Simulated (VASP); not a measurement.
# Na16F (a cell with a defect) in VASP: single point with PBE

Aim: the single point of Na16F (a cell with a defect) with PBE.

Program: VASP 6.6.1. These are calculated values, not measurements. Logs are shortened: lines on timing, memory, paths and dates and some standing lists are left out, and cuts for length are marked.

## Step 1: The cell of the first run

The cell holds a defect, 17 atoms: a = 8.460 Å, b = 8.460 Å, c = 8.460 Å, α = 90.00°, β = 90.00°, γ = 90.00°.

## Step 2: Single point, PBE

Input file INCAR:

```
SYSTEM = Na16F
ALGO = Normal
EDIFF = 1E-6
ENCUT = 520
GGA = PE
ISIF = 2
ISMEAR = 0
LASPH = .TRUE.
LCHARG = .FALSE.
LREAL = Auto
LWAVE = .FALSE.
NBANDS = 74
NELM = 60
PREC = Accurate
SIGMA = 0.15
```

Input file KPOINTS:

```
k-points
0
G
  2 2 2
  0 0 0
```

Input file POSCAR:

```
Na16F
1.0
    8.4600000000      0.0000000000      0.0000000000
    0.0000000000      8.4600000000      0.0000000000
    0.0000000000      0.0000000000      8.4600000000
Na F
16 1
Direct
    0.0003411348     -0.0180391253     -0.0257645390
    0.5001933806     -0.0159074468      0.0133862884
    0.0003382979      0.5192338061     -0.0259176123
    0.0002852246      0.0231731678      0.5087749409
    0.2277081560      0.2505547281      0.2411663121
    0.5001971631      0.5167690307      0.0134763593
    0.5002222222      0.0114343972      0.4935186761
    0.7727768322      0.2505174941      0.2408518913
    0.0003140662      0.4776552009      0.5081713948
    0.2392327423      0.7504046099      0.2564471631
    0.2687794326      0.2505969267      0.7755885343
    0.5002256501      0.4894534279      0.4934231678
    0.7612524823      0.7504018913      0.2563898345
    0.7318664303      0.2505975177      0.7755262411
    0.2660984634      0.7503492908      0.7357101655
    0.7343814421      0.7503479905      0.7357615839
    0.0002094563      0.2504125296      0.3745377069
```

Potentials or basis: VASP PAW PBE potentials, release 64 (Na_pv, F).

Command:

```
> cat potpaw_PBE.64/Na_pv/POTCAR potpaw_PBE.64/F/POTCAR > POTCAR
> mpirun -np 1 vasp_std > vasp.out
```

OUTCAR:

```text
SYSTEM = Na16F
   EDIFF = 1E-6
   ENCUT = 520
   GGA = PE
   ISIF = 2
   ISMEAR = 0
   LASPH = .TRUE.
   LREAL = Auto
   NELM = 60
   PREC = Accurate

 ion  position               nearest neighbor table
   1  0.000  0.982  0.974-
   2  0.500  0.984  0.013-
   3  0.000  0.519  0.974-
   4  0.000  0.023  0.509-  17 2.23
   5  0.228  0.251  0.241-  17 2.23
   6  0.500  0.517  0.013-
   7  0.500  0.011  0.494-
   8  0.773  0.251  0.241-  17 2.23
   9  0.000  0.478  0.508-  17 2.23
  10  0.239  0.750  0.256-
  11  0.269  0.251  0.776-
  12  0.500  0.489  0.493-
  13  0.761  0.750  0.256-
  14  0.732  0.251  0.776-
  15  0.266  0.750  0.736-
  16  0.734  0.750  0.736-
  17  0.000  0.250  0.375-   9 2.23   5 2.23   8 2.23   4 2.23

  LATTYP: Found a simple cubic cell.
 ALAT       =     8.4600000000

  Lattice vectors:

 A1 = (   8.4600000000,   0.0000000000,   0.0000000000)
 A2 = (   0.0000000000,   8.4600000000,   0.0000000000)
 A3 = (   0.0000000000,   0.0000000000,   8.4600000000)

Analysis of symmetry for initial positions (statically):
=====================================================================
 Subroutine PRICEL returns:
 Original cell was already a primitive cell.

 Routine SETGRP: Setting up the symmetry group for a
 simple cubic supercell.

 Subroutine GETGRP returns: Found  1 space group operations
 (whereof  1 operations were pure point group operations)
 out of a pool of 48 trial point group operations.

The static configuration has the point symmetry C_1 .

Analysis of symmetry for dynamics (positions and initial velocities):
=====================================================================
 Subroutine PRICEL returns:
 Original cell was already a primitive cell.

 Routine SETGRP: Setting up the symmetry group for a
 simple cubic supercell.

 Subroutine GETGRP returns: Found  1 space group operations
 (whereof  1 operations were pure point group operations)
 out of a pool of 48 trial point group operations.

The dynamic configuration has the point symmetry C_1 .

 Subroutine INISYM returns: Found  1 space group operations
 (whereof  1 operations are pure point group operations),
 and found     1 'primitive' translations

----------------------------------------------------------------------------------------

                                     Primitive cell

  volume of cell :     605.4957

  direct lattice vectors                    reciprocal lattice vectors
     8.460000000  0.000000000  0.000000000     0.118203310  0.000000000  0.000000000
     0.000000000  8.460000000  0.000000000     0.000000000  0.118203310  0.000000000
     0.000000000  0.000000000  8.460000000     0.000000000  0.000000000  0.118203310

  length of vectors
     8.460000000  8.460000000  8.460000000     0.118203310  0.118203310  0.118203310

  position of ions in fractional coordinates (direct lattice)
     0.000341135  0.981960875  0.974235461
     0.500193381  0.984092553  0.013386288
     0.000338298  0.519233806  0.974082388
     0.000285225  0.023173168  0.508774941
     0.227708156  0.250554728  0.241166312
     0.500197163  0.516769031  0.013476359
[... 9 lines left out ...]
     0.734381442  0.750347991  0.735761584
     0.000209456  0.250412530  0.374537707

  ion indices of the primitive-cell ions
   primitive index   ion index
                 1           1
                 2           2
                 3           3
                 4           4
                 5           5
                 6           6
[... 9 lines left out ...]
                16          16
                17          17

----------------------------------------------------------------------------------------

 KPOINTS: k-points

Automatic generation of k-mesh.
 Grid dimensions read from file:
 generate k-points for:    2    2    2

 Generating k-lattice:

  Cartesian coordinates                     Fractional coordinates (reciprocal lattice)
     0.059101655  0.000000000  0.000000000     0.500000000  0.000000000  0.000000000
     0.000000000  0.059101655  0.000000000     0.000000000  0.500000000  0.000000000
     0.000000000  0.000000000  0.059101655     0.000000000  0.000000000  0.500000000

  Length of vectors
     0.059101655  0.059101655  0.059101655

  Shift w.r.t. Gamma in fractional coordinates (k-lattice)
     0.000000000  0.000000000  0.000000000

 Subroutine IBZKPT returns following result:
 ===========================================

 Found      8 irreducible k-points:

 Following reciprocal coordinates:
            Coordinates               Weight
  0.000000  0.000000  0.000000      1.000000
  0.500000  0.000000  0.000000      1.000000
  0.000000  0.500000  0.000000      1.000000
  0.000000  0.000000  0.500000      1.000000
  0.500000  0.500000  0.000000      1.000000
  0.000000  0.500000  0.500000      1.000000
  0.500000  0.000000  0.500000      1.000000
  0.500000  0.500000  0.500000      1.000000
   k-points           NKPTS =      8   k-points in BZ     NKDIM =      8   number of bands    NBANDS=     74
   number of dos      NEDOS =    301   number of ions     NIONS =     17
   total plane-waves  NPLWV = 262144
   dimension x,y,z NGX =    64 NGY =   64 NGZ =   64
   dimension x,y,z NGXF=   128 NGYF=  128 NGZF=  128
   ions per type =              16   1
   NGX,Y,Z   is equivalent  to a cutoff of  12.58, 12.58, 12.58 a.u.
   NGXF,Y,Z  is equivalent  to a cutoff of  25.15, 25.15, 25.15 a.u.
 SYSTEM =  Na16F
   PREC   = accura    normal or accurate (medium, high low for compatibility)
   ISTART =      0    job   : 0-new  1-cont  2-samecut
   ICHARG =      2    charge: 1-file 2-atom 10-const
   ISPIN  =      1    spin polarized calculation?
   LNONCOLLINEAR =      F non collinear calculations
   LSORBIT =      F    spin-orbit coupling
   LASPH  =      T    aspherical Exc in radial PAW
   ENCUT  =  520.0 eV  38.22 Ry    6.18 a.u.  15.73 15.73 15.73*2*pi/ulx,y,z
   NELM   =     60;   NELMIN=  2; NELMDL= -5     # of ELM steps
   EDIFF  = 0.1E-05   stopping-criterion for ELM
   LREAL  =      T    real-space projection
   EDIFFG = 0.1E-04   stopping-criterion for IOM
   NSW    =      0    number of steps for IOM
   IBRION =     -1    ionic relax: 0-MD 1-quasi-New 2-CG
   NFREE  =      0    steps in history (QN), initial steepest desc. (CG)
   ISIF   =      2    stress and relaxation
   ISYM   =      2    0-nonsym 1-usesym 2-fastsym
   POTIM  = 0.5000    time-step for ionic-motion
   TEBEG  =    0.0;   TEEND  =   0.0 temperature during run
   PSTRESS=    0.0 pullay stress
   NELECT =     119.0000    total number of electrons
   NUPDOWN=      -1.0000    fix difference up-down
   EMIN   =  10.00;   EMAX   =-10.00  energy-range for DOS
   EFERMI =   0.00;   METHOD = LEGACY
   ISMEAR =     0;   SIGMA  =   0.15  broadening in eV -4-tet -1-fermi 0-gaus
   EFERMI_NEDOS =   21; number of points for ismear=-14 and -15
   IALGO  =     38    algorithm
   IMIX   =      4    mixing-type and parameters
     AMIX     =   0.40;   BMIX     =  1.00
     AMIX_MAG =   1.60;   BMIX_MAG =  1.00
  volume/ion in A,a.u.               =      35.62       240.36
  Fermi-wavevector in a.u.,A,eV,Ry     =   0.951817  1.798673 12.326274  0.905956
  Thomas-Fermi vector in A             =   2.080322
   LORBIT       =      0    0 simple, 1 ext, 2 COOP (PROOUT), +10 PAW based schemes
   GGA     = PE    functional components
   LHFCALC =     F    Hartree Fock is set to
   AEXX    =    0.0000 exact exchange contribution
   IVDW    =     0    specifies the selected vdW correction
   LEPSILON=     F    determine dielectric tensor
   LRPA    =     F    only Hartree local field effects (RPA)
 non-spin polarized calculation
 Gauss-broadening in eV      SIGMA  =   0.15
  energy-cutoff  :      520.00
  volume of cell :      605.50
 maximum number of plane-waves:     16384
 NGX is ok and might be reduce to    64

 number of electron     118.9999983 magnetization

 Free energy of the ion-electron system (eV)
  ---------------------------------------------------
  ext. energy  EPLUGINS =         0.00000000
  ---------------------------------------------------
  free energy    TOTEN  =       -27.32048291 eV

  energy without entropy =      -27.13839779  energy(sigma->0) =      -27.22944035

 E-fermi :   0.2354     XC(G=0):  -6.5001

 val. band max:       -0.0424230411   @ k =   0.0000   0.5000   0.0000
 cond. band min:       0.2584740028   @ k =   0.0000   0.5000   0.5000
 fundamental gap:      0.3008970440
 Fermi energy:         0.2353834901

 k-point     1 :       0.0000    0.0000    0.0000
  band No.  band energies     occupation
      1     -24.6916      2.00000
      2     -24.6372      2.00000
      3     -24.6369      2.00000
      4     -24.6326      2.00000
      5     -24.6326      2.00000
      6     -24.6289      2.00000
[... 63 lines left out ...]
     70       1.7661      0.00000
     71       2.1425      0.00000

 k-point     2 :       0.5000    0.0000    0.0000
  band No.  band energies     occupation
      1     -24.6913      2.00000
      2     -24.6370      2.00000
      3     -24.6357      2.00000
      4     -24.6330      2.00000
      5     -24.6326      2.00000
      6     -24.6276      2.00000
[... 63 lines left out ...]
     70       2.0663      0.00000
     71       2.1723      0.00000

 k-point     3 :       0.0000    0.5000    0.0000
  band No.  band energies     occupation
      1     -24.6913      2.00000
      2     -24.6369      2.00000
      3     -24.6358      2.00000
      4     -24.6330      2.00000
      5     -24.6325      2.00000
      6     -24.6276      2.00000
[... 359 lines left out ...]
     70       2.6304      0.00000
     71       2.7378      0.00000

 k-point     8 :       0.5000    0.5000    0.5000
  band No.  band energies     occupation
      1     -24.6907      2.00000
      2     -24.6358      2.00000
      3     -24.6357      2.00000
      4     -24.6339      2.00000
      5     -24.6323      2.00000
      6     -24.6259      2.00000
[... 63 lines left out ...]
     70       2.5784      0.00000
     71       2.5787      0.00000
 [bands above 71 left out]

------------------------ aborting loop because EDIFF is reached ----------------------------------------

  FORCE on cell =-STRESS in cart. coord.  units (eV):
  Direction    XX          YY          ZZ          XY          YZ          ZX
  --------------------------------------------------------------------------------------
  -------------------------------------------------------------------------------------
  Total       -0.1782422     -0.1706444     -0.0077729     -0.0007722      0.0082893     -0.0019105
  in kB       -0.4716393     -0.4515352     -0.0205677     -0.0020434      0.0219341     -0.0050554
  external PRESSURE =      -0.3145807 kB  Pullay stress =       0.0000000 kB

 VOLUME and BASIS-vectors are now :
 -----------------------------------------------------------------------------
  energy-cutoff  :      520.00
  volume of cell :      605.50
      direct lattice vectors                 reciprocal lattice vectors
     8.460000000  0.000000000  0.000000000     0.118203310  0.000000000  0.000000000
     0.000000000  8.460000000  0.000000000     0.000000000  0.118203310  0.000000000
     0.000000000  0.000000000  8.460000000     0.000000000  0.000000000  0.118203310

 POSITION                                       TOTAL-FORCE (eV/Angst)
 -----------------------------------------------------------------------------------
      0.00289      8.30739      8.24203        -0.000036      0.000295      0.000346
      4.23164      8.32542      0.11325         0.000217      0.003926      0.004327
      0.00286      4.39272      8.24074        -0.000199     -0.001529      0.001315
      0.00241      0.19604      4.30424        -0.000213      0.000121     -0.003241
      1.92641      2.11969      2.04027         0.003644     -0.000723     -0.001387
      4.23167      4.37187      0.11401         0.000144     -0.003152      0.004284
[... 9 lines left out ...]
      6.21287      6.34794      6.22454         0.003164      0.000356     -0.004328
      0.00177      2.11849      3.16859        -0.002130     -0.005561      0.002605
 -----------------------------------------------------------------------------------
    total drift:                               -0.000416     -0.000974      0.000745

  FREE ENERGIE OF THE ION-ELECTRON SYSTEM (eV)
  ---------------------------------------------------
  free  energy   TOTEN  =       -27.3204829089 eV

  energy  without entropy=      -27.1383977883  energy(sigma->0) =      -27.22944035
```

It took 4 min on 1 thread of Intel Xeon Platinum 8488C (Sapphire Rapids), shared host; peak memory 0.65 GiB.

Results:

```
Free energy            : -27.3205 eV
Pressure               : 0.0 GPa
Largest force          : 0.006 eV/Å
Band gap on the k mesh : zero (an odd number of electrons rules out a gap without spin polarisation)
```

Forces in eV/Å, atoms in the order of the input:
```
Na   0.000  0.000  0.000
Na   0.000  0.004  0.004
Na   0.000 -0.002  0.001
Na   0.000  0.000 -0.003
Na   0.004 -0.001 -0.001
Na   0.000 -0.003  0.004
Na   0.000 -0.001  0.002
Na  -0.002 -0.001  0.001
Na   0.000  0.005  0.002
Na   0.002  0.001 -0.002
Na  -0.001  0.000 -0.001
Na   0.000  0.001  0.002
Na  -0.002  0.001 -0.002
Na   0.000  0.000 -0.001
Na  -0.003  0.000 -0.004
Na   0.003  0.000 -0.004
F   -0.002 -0.006  0.003
```

Levels at points of the mesh, in eV from the Fermi level:
```csv
k point,band 57,band 58,band 59,band 60,band 61,band 62
"(0.00, 0.00, 0.00)",-0.89,-0.88,-0.57,0.84,0.87,0.93
"(0.50, 0.00, 0.00)",-0.47,-0.47,-0.36,-0.31,-0.28,0.07
"(0.00, 0.50, 0.00)",-0.47,-0.47,-0.36,-0.31,-0.28,0.07
"(0.00, 0.00, 0.50)",-0.49,-0.43,-0.39,-0.28,-0.28,0.07
"(0.50, 0.50, 0.00)",0.03,0.04,0.05,0.05,0.12,0.12
"(0.00, 0.50, 0.50)",0.02,0.03,0.03,0.06,0.10,0.12
"(0.50, 0.00, 0.50)",0.02,0.03,0.03,0.06,0.10,0.12
"(0.50, 0.50, 0.50)",-1.41,-1.36,-1.36,-0.80,2.26,2.26
```

Caveat: the k points lie up to 0.37 Å⁻¹ apart, too coarse for converged energies and pressures of a metal.

The gap in the log of VASP goes by the Fermi energy; the results here count the filled bands.